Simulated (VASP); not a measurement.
# SiC (P6_3mc) in VASP: notebook

SiC is run at these levels: PBEsol, PBE; tasks: single point.

All numbers are computed with VASP 6.6.1; they aren't measurements. Logs are shortened: lines on timing, memory, paths and dates and some standing lists are left out, and cuts for length are marked.

## (1) The cell of the first run

It takes space group P6_3mc (No. 186, hexagonal). The conventional cell has a = 3.075 Å, b = 3.075 Å, c = 5.048 Å, α = 90.00°, β = 90.00°, γ = 120.00°. Si (site symmetry 3m) has 4 C at 1.88 to 1.90 Å within 2.5 Å. Within 2.5 Å of C (site symmetry 3m) lie 4 Si at 1.88 to 1.90 Å.

## (2) Single point, PBEsol

INCAR

```
PREC = Accurate ; ENCUT = 600
EDIFF = 1E-6 ; ISMEAR = 0
SIGMA = 0.01 ; LREAL = False
LASPH = True ; NELM = 120
ALGO = Normal ; ISIF = 2
LWAVE = False ; LCHARG = False
GGA = PS ; NBANDS = 16
GGA_COMPAT = False
```

KPOINTS

```
Automatic mesh
0
Gamma
  6 6 2
```

POSCAR

```
SiC
1.0
    3.0753562516      0.0000000000      0.0000000000
   -1.5376781258      2.6633366395      0.0000000000
    0.0000000000      0.0000000000      5.0481081077
Si C
2 2
Direct
    0.3333333333      0.6666666667     -0.0004084095
    0.6666666667      0.3333333333      0.4995915905
    0.3333333333      0.6666666667      0.3754084095
    0.6666666667      0.3333333333      0.8754084095
```

Potentials or basis: VASP PAW PBE potentials, release 64 (Si, C).

Launch:

```sh
$ cat potpaw_PBE.64/Si/POTCAR potpaw_PBE.64/C/POTCAR > POTCAR
$ mpirun -np 1 vasp_std > vasp.out
```

OUTCAR:

```text
PREC = Accurate
   ENCUT = 600
   EDIFF = 1E-6
   ISMEAR = 0
   LREAL = False
   LASPH = True
   NELM = 120
   ISIF = 2
   GGA = PS

 ion  position               nearest neighbor table
   1  0.333  0.667  1.000-   4 1.88   4 1.88   4 1.88   3 1.90   2 3.09   2 3.09   2 3.09   2 3.09
                             2 3.09   2 3.09
   2  0.667  0.333  0.500-   3 1.88   3 1.88   3 1.88   4 1.90   1 3.09   1 3.09   1 3.09   1 3.09
                             1 3.09   1 3.09
   3  0.333  0.667  0.375-   2 1.88   2 1.88   2 1.88   1 1.90
   4  0.667  0.333  0.875-   1 1.88   1 1.88   1 1.88   2 1.90

  LATTYP: Found a hexagonal cell.
 ALAT       =     3.0753562516
 C/A-ratio  =     1.6414710020

  Lattice vectors:

 A1 = (   3.0753562516,   0.0000000000,   0.0000000000)
 A2 = (  -1.5376781258,   2.6633366395,   0.0000000000)
 A3 = (   0.0000000000,   0.0000000000,   5.0481081077)

Analysis of symmetry for initial positions (statically):
=====================================================================
 Subroutine PRICEL returns:
 Original cell was already a primitive cell.

 Routine SETGRP: Setting up the symmetry group for a
 hexagonal supercell.

 Subroutine GETGRP returns: Found 12 space group operations
 (whereof  6 operations were pure point group operations)
 out of a pool of 24 trial point group operations.

The static configuration has the point symmetry C_3v.
 The point group associated with its full space group is C_6v.

Analysis of symmetry for dynamics (positions and initial velocities):
=====================================================================
 Subroutine PRICEL returns:
 Original cell was already a primitive cell.

 Routine SETGRP: Setting up the symmetry group for a
 hexagonal supercell.

 Subroutine GETGRP returns: Found 12 space group operations
 (whereof  6 operations were pure point group operations)
 out of a pool of 24 trial point group operations.

The dynamic configuration has the point symmetry C_3v.
 The point group associated with its full space group is C_6v.

 Subroutine INISYM returns: Found 12 space group operations
 (whereof  6 operations are pure point group operations),
 and found     1 'primitive' translations

----------------------------------------------------------------------------------------

                                     Primitive cell

  volume of cell :      41.3476

  direct lattice vectors                    reciprocal lattice vectors
     3.075356252  0.000000000  0.000000000     0.325165580  0.187734435  0.000000000
    -1.537678126  2.663336640  0.000000000     0.000000000  0.375468871  0.000000000
     0.000000000  0.000000000  5.048108108     0.000000000  0.000000000  0.198094014

  length of vectors
     3.075356252  3.075356252  5.048108108     0.375468871  0.375468871  0.198094014

  position of ions in fractional coordinates (direct lattice)
     0.333333333  0.666666667  0.999591591
     0.666666667  0.333333333  0.499591591
     0.333333333  0.666666667  0.375408409
     0.666666667  0.333333333  0.875408409

  ion indices of the primitive-cell ions
   primitive index   ion index
                 1           1
                 2           2
                 3           3
                 4           4

----------------------------------------------------------------------------------------

 KPOINTS: Automatic mesh

Automatic generation of k-mesh.
 Grid dimensions read from file:
 generate k-points for:    6    6    2

 Generating k-lattice:

  Cartesian coordinates                     Fractional coordinates (reciprocal lattice)
     0.054194263  0.031289073  0.000000000     0.166666667 -0.000000000  0.000000000
     0.000000000  0.062578145  0.000000000     0.000000000  0.166666667  0.000000000
     0.000000000  0.000000000  0.099047007     0.000000000  0.000000000  0.500000000

  Length of vectors
     0.062578145  0.062578145  0.099047007

  Shift w.r.t. Gamma in fractional coordinates (k-lattice)
     0.000000000  0.000000000  0.000000000

 Subroutine IBZKPT returns following result:
 ===========================================

 Found     14 irreducible k-points:

 Following reciprocal coordinates:
            Coordinates               Weight
  0.000000  0.000000  0.000000      1.000000
  0.166667  0.000000  0.000000      6.000000
  0.333333  0.000000  0.000000      6.000000
  0.500000  0.000000  0.000000      3.000000
  0.166667  0.166667  0.000000      6.000000
  0.333333  0.166667  0.000000     12.000000
  0.333333  0.333333  0.000000      2.000000
  0.000000  0.000000  0.500000      1.000000
  0.166667  0.000000  0.500000      6.000000
  0.333333  0.000000  0.500000      6.000000
  0.500000  0.000000  0.500000      3.000000
  0.166667  0.166667  0.500000      6.000000
  0.333333  0.166667  0.500000     12.000000
  0.333333  0.333333  0.500000      2.000000
   k-points           NKPTS =     14   k-points in BZ     NKDIM =     14   number of bands    NBANDS=     16
   number of dos      NEDOS =    301   number of ions     NIONS =      4
   total plane-waves  NPLWV =  31360
   dimension x,y,z NGX =    28 NGY =   28 NGZ =   40
   dimension x,y,z NGXF=    56 NGYF=   56 NGZF=   80
   ions per type =               2   2
   NGX,Y,Z   is equivalent  to a cutoff of  15.14, 15.14, 13.17 a.u.
   NGXF,Y,Z  is equivalent  to a cutoff of  30.27, 30.27, 26.35 a.u.
 SYSTEM =  unknown system
   PREC   = accura    normal or accurate (medium, high low for compatibility)
   ISTART =      0    job   : 0-new  1-cont  2-samecut
   ICHARG =      2    charge: 1-file 2-atom 10-const
   ISPIN  =      1    spin polarized calculation?
   LNONCOLLINEAR =      F non collinear calculations
   LSORBIT =      F    spin-orbit coupling
   LASPH  =      T    aspherical Exc in radial PAW
   ENCUT  =  600.0 eV  44.10 Ry    6.64 a.u.   6.14  6.14 10.08*2*pi/ulx,y,z
   NELM   =    120;   NELMIN=  2; NELMDL= -5     # of ELM steps
   EDIFF  = 0.1E-05   stopping-criterion for ELM
   LREAL  =      F    real-space projection
   EDIFFG = 0.1E-04   stopping-criterion for IOM
   NSW    =      0    number of steps for IOM
   IBRION =     -1    ionic relax: 0-MD 1-quasi-New 2-CG
   NFREE  =      0    steps in history (QN), initial steepest desc. (CG)
   ISIF   =      2    stress and relaxation
   ISYM   =      2    0-nonsym 1-usesym 2-fastsym
   POTIM  = 0.5000    time-step for ionic-motion
   TEBEG  =    0.0;   TEEND  =   0.0 temperature during run
   PSTRESS=    0.0 pullay stress
   NELECT =      16.0000    total number of electrons
   NUPDOWN=      -1.0000    fix difference up-down
   EMIN   =  10.00;   EMAX   =-10.00  energy-range for DOS
   EFERMI =   0.00;   METHOD = LEGACY
   ISMEAR =     0;   SIGMA  =   0.01  broadening in eV -4-tet -1-fermi 0-gaus
   EFERMI_NEDOS =   21; number of points for ismear=-14 and -15
   IALGO  =     38    algorithm
   IMIX   =      4    mixing-type and parameters
     AMIX     =   0.40;   BMIX     =  1.00
     AMIX_MAG =   1.60;   BMIX_MAG =  1.00
  volume/ion in A,a.u.               =      10.34        69.76
  Fermi-wavevector in a.u.,A,eV,Ry     =   1.192975  2.254396 19.363676  1.423190
  Thomas-Fermi vector in A             =   2.329001
   LORBIT       =      0    0 simple, 1 ext, 2 COOP (PROOUT), +10 PAW based schemes
   GGA     = PS    functional components
   LHFCALC =     F    Hartree Fock is set to
   AEXX    =    0.0000 exact exchange contribution
   IVDW    =     0    specifies the selected vdW correction
   LEPSILON=     F    determine dielectric tensor
   LRPA    =     F    only Hartree local field effects (RPA)
 non-spin polarized calculation
 Gauss-broadening in eV      SIGMA  =   0.01
  energy-cutoff  :      600.00
  volume of cell :       41.35
 maximum number of plane-waves:      1404
 NGX is ok and might be reduce to    28
   NGX = 13   NGY = 13   NGZ = 21

 number of electron      16.0000001 magnetization

 Free energy of the ion-electron system (eV)
  ---------------------------------------------------
  ext. energy  EPLUGINS =         0.00000000
  ---------------------------------------------------
  free energy    TOTEN  =       -31.81740853 eV

  energy without entropy =      -31.81740853  energy(sigma->0) =      -31.81740853

 E-fermi :   8.2797     XC(G=0): -11.4999

 val. band max:        8.2181327455   @ k =   0.0000   0.0000   0.0000
 cond. band min:      10.3251666579   @ k =   0.3333   0.3333   0.0000
 fundamental gap:      2.1070339124
 Fermi energy:         8.2796671292

 k-point     1 :       0.0000    0.0000    0.0000
  band No.  band energies     occupation
      1      -7.3782      2.00000
      2      -3.7727      2.00000
      3      -0.5535      2.00000
      4       6.8960      2.00000
      5       6.8960      2.00000
      6       8.0998      2.00000
[... 8 lines left out ...]
     15      17.1120      0.00000
     16      19.4345      0.00000

 k-point     2 :       0.1667    0.0000    0.0000
  band No.  band energies     occupation
      1      -6.8968      2.00000
      2      -3.3672      2.00000
      3      -0.1130      2.00000
      4       4.7017      2.00000
      5       6.1988      2.00000
      6       6.6380      2.00000
[... 8 lines left out ...]
     15      17.6794      0.00000
     16      18.0538      0.00000

 k-point     3 :       0.3333    0.0000    0.0000
  band No.  band energies     occupation
      1      -5.5188      2.00000
      2      -2.3998      2.00000
      3       0.7429      2.00000
      4       1.9263      2.00000
      5       3.8373      2.00000
      6       5.2451      2.00000
[... 8 lines left out ...]
     15      19.0538      0.00000
     16      20.2065      0.00000

 k-point     4 :       0.5000    0.0000    0.0000
  band No.  band energies     occupation
      1      -4.0227      2.00000
      2      -2.5602      2.00000
      3       0.4260      2.00000
      4       1.9009      2.00000
      5       2.7354      2.00000
      6       4.8692      2.00000
[... 8 lines left out ...]
     15      18.4629      0.00000
     16      20.6031      0.00000

 k-point     5 :       0.1667    0.1667    0.0000
  band No.  band energies     occupation
      1      -5.9621      2.00000
      2      -2.6521      2.00000
      3       0.6560      2.00000
      4       2.8915      2.00000
      5       4.0365      2.00000
      6       5.3999      2.00000
[... 8 lines left out ...]
     15      18.4957      0.00000
     16      18.9160      0.00000

 k-point     6 :       0.3333    0.1667    0.0000
  band No.  band energies     occupation
      1      -4.2946      2.00000
      2      -2.1640      2.00000
      3       0.7220      2.00000
      4       2.3145      2.00000
      5       2.7922      2.00000
      6       3.5101      2.00000
[... 8 lines left out ...]
     15      18.9619      0.00000
     16      19.8640      0.00000

 k-point     7 :       0.3333    0.3333    0.0000
  band No.  band energies     occupation
      1      -2.8368      2.00000
      2      -2.8368      2.00000
      3       1.3966      2.00000
      4       1.9511      2.00000
      5       1.9511      2.00000
      6       4.1287      2.00000
[... 8 lines left out ...]
     15      19.6933      0.00000
     16      19.6933      0.00000

 k-point     8 :       0.0000    0.0000    0.5000
  band No.  band energies     occupation
      1      -6.1774      2.00000
      2      -6.1774      2.00000
      3       3.7466      2.00000
      4       3.7466      2.00000
      5       7.5034      2.00000
      6       7.5034      2.00000
[... 8 lines left out ...]
     15      17.2290      0.00000
     16      17.2290      0.00000

 k-point     9 :       0.1667    0.0000    0.5000
  band No.  band energies     occupation
      1      -5.7103      2.00000
      2      -5.7103      2.00000
      3       3.7949      2.00000
      4       3.7949      2.00000
      5       5.8318      2.00000
      6       5.8318      2.00000
[... 8 lines left out ...]
     15      17.7531      0.00000
     16      17.7531      0.00000

 k-point    10 :       0.3333    0.0000    0.5000
  band No.  band energies     occupation
      1      -4.3981      2.00000
      2      -4.3981      2.00000
      3       1.8018      2.00000
      4       1.8018      2.00000
      5       5.4135      2.00000
      6       5.4135      2.00000
[... 8 lines left out ...]
     15      19.4357      0.00000
     16      19.4357      0.00000

 k-point    11 :       0.5000    0.0000    0.5000
  band No.  band energies     occupation
      1      -3.1466      2.00000
      2      -3.1466      2.00000
      3      -0.1010      2.00000
      4      -0.1010      2.00000
      5       5.7547      2.00000
      6       5.7547      2.00000
[... 8 lines left out ...]
     15      19.8828      0.00000
     16      19.8828      0.00000

 k-point    12 :       0.1667    0.1667    0.5000
  band No.  band energies     occupation
      1      -4.8137      2.00000
      2      -4.8137      2.00000
      3       2.8414      2.00000
      4       2.8414      2.00000
      5       5.1698      2.00000
      6       5.1698      2.00000
[... 8 lines left out ...]
     15      18.4071      0.00000
     16      18.4071      0.00000

 k-point    13 :       0.3333    0.1667    0.5000
  band No.  band energies     occupation
      1      -3.3181      2.00000
      2      -3.3181      2.00000
      3       0.6848      2.00000
      4       0.6848      2.00000
      5       4.0740      2.00000
      6       4.0740      2.00000
[... 8 lines left out ...]
     15      19.8473      0.00000
     16      19.8473      0.00000

 k-point    14 :       0.3333    0.3333    0.5000
  band No.  band energies     occupation
      1      -2.5304      2.00000
      2      -2.5304      2.00000
      3       0.4307      2.00000
      4       0.4307      2.00000
      5       2.5032      2.00000
      6       2.5032      2.00000
[... 8 lines left out ...]
     15      19.7489      0.00000
     16      19.7489      0.00000

------------------------ aborting loop because EDIFF is reached ----------------------------------------

  FORCE on cell =-STRESS in cart. coord.  units (eV):
  Direction    XX          YY          ZZ          XY          YZ          ZX
  --------------------------------------------------------------------------------------
  -------------------------------------------------------------------------------------
  Total        0.0419178      0.0419178      0.2272832      0.0000000      0.0000000     -0.0000000
  in kB        1.6242745      1.6242745      8.8069957      0.0000000      0.0000000     -0.0000000
  external PRESSURE =       4.0185149 kB  Pullay stress =       0.0000000 kB

 VOLUME and BASIS-vectors are now :
 -----------------------------------------------------------------------------
  energy-cutoff  :      600.00
  volume of cell :       41.35
      direct lattice vectors                 reciprocal lattice vectors
     3.075356252  0.000000000  0.000000000     0.325165580  0.187734435  0.000000000
    -1.537678126  2.663336640  0.000000000     0.000000000  0.375468871  0.000000000
     0.000000000  0.000000000  5.048108108     0.000000000  0.000000000  0.198094014

 POSITION                                       TOTAL-FORCE (eV/Angst)
 -----------------------------------------------------------------------------------
     -0.00000      1.77556      5.04605         0.000000      0.000000     -0.034337
      1.53768      0.88778      2.52199        -0.000000      0.000000     -0.034337
     -0.00000      1.77556      1.89510         0.000000      0.000000      0.034337
      1.53768      0.88778      4.41916        -0.000000     -0.000000      0.034337
 -----------------------------------------------------------------------------------
    total drift:                               -0.000000      0.000000     -0.000139

  FREE ENERGIE OF THE ION-ELECTRON SYSTEM (eV)
  ---------------------------------------------------
  free  energy   TOTEN  =       -31.8174085273 eV

  energy  without entropy=      -31.8174085273  energy(sigma->0) =      -31.81740853
```

Wall time 8.8 s (1 thread of Intel Xeon Platinum 8559C (Emerald Rapids), shared host); peak memory 0.16 GiB.

What came out:

* Free energy: -31.8174 eV
* Pressure: 0.4 GPa
* Largest force: 0.034 eV/Å
* Band gap on the k mesh: 2.11 eV, indirect (least direct gap 3.85 eV)

Forces in eV/Å, atoms in the order of the input:
```
Si   0.000  0.000 -0.034
Si   0.000  0.000 -0.034
C    0.000  0.000  0.034
C    0.000  0.000  0.034
```

Levels at points of the mesh, in eV from the valence-band top:
```csv
k point,band 4,band 5,band 6,band 7,band 8,band 9,band 10,band 11,band 12,band 13
"(0.00, 0.00, 0.00)",-1.32,-1.32,-0.12,0.00,0.00,4.74,6.15,6.59,6.59,7.68
"(0.50, 0.00, 0.00)",-6.32,-5.48,-3.35,-3.35,-1.20,2.65,4.12,6.80,7.04,9.98
"(0.00, 0.00, 0.50)",-4.47,-0.71,-0.71,-0.71,-0.71,5.83,5.83,7.27,7.27,7.27
"(0.50, 0.00, 0.50)",-8.32,-2.46,-2.46,-2.35,-2.35,3.17,3.17,5.15,5.15,10.30
```

Caveat: the k points lie up to 0.62 Å⁻¹ apart; the PAW data sets were made with another functional, which shifts forces and pressure a little.

## (3) Single point, PBE

INCAR

```
SYSTEM = SiC
PREC = Accurate
ENCUT = 600
EDIFF = 1E-6
ISMEAR = 0
SIGMA = 0.01
LREAL = .False.
LASPH = .True.
NELM = 120
ALGO = Normal
ISIF = 2
LWAVE = .False.
LCHARG = .False.
GGA = PE
NBANDS = 16
GGA_COMPAT = .False.
```

KPOINTS

```
regular mesh
0
Gamma
  6 6 4
  0 0 0
```

POSCAR is that of step 2.

Potentials or basis: VASP PAW PBE potentials, release 64 (Si, C).

Launch:

```sh
$ cat potpaw_PBE.64/Si/POTCAR potpaw_PBE.64/C/POTCAR > POTCAR
$ mpirun -np 1 vasp_std > vasp.out
```

Wall time 9.9 s (1 thread of Intel Xeon Platinum 8559C (Emerald Rapids), shared host); peak memory 0.17 GiB.

Results (log left out):

* Free energy: -30.0955 eV
* Pressure: 3.3 GPa
* Largest force: 0.004 eV/Å
* Band gap on the k mesh: 2.27 eV, indirect (least direct gap 3.97 eV)

Forces on the atoms (eV/Å):
```
Si   0.000  0.000 -0.004
Si   0.000  0.000 -0.004
C    0.000  0.000  0.004
C    0.000  0.000  0.004
```

Stress tensor (GPa, compression positive):
```
3.43 0.00 0.00
0.00 3.43 0.00
0.00 0.00 3.09
```

Levels at points of the mesh, in eV from the valence-band top:
```
           k point  band 6  band 7  band 8  band 9  band 10  band 11
(0.00, 0.00, 0.00)   -0.11    0.00    0.00    4.81     6.21     6.67
(0.50, 0.00, 0.00)   -3.32   -3.29   -1.20    2.78     4.22     6.88
(0.00, 0.00, 0.50)   -0.71   -0.71   -0.71    5.90     5.90     7.35
(0.50, 0.00, 0.50)   -2.45   -2.33   -2.33    3.28     3.28     5.26
```
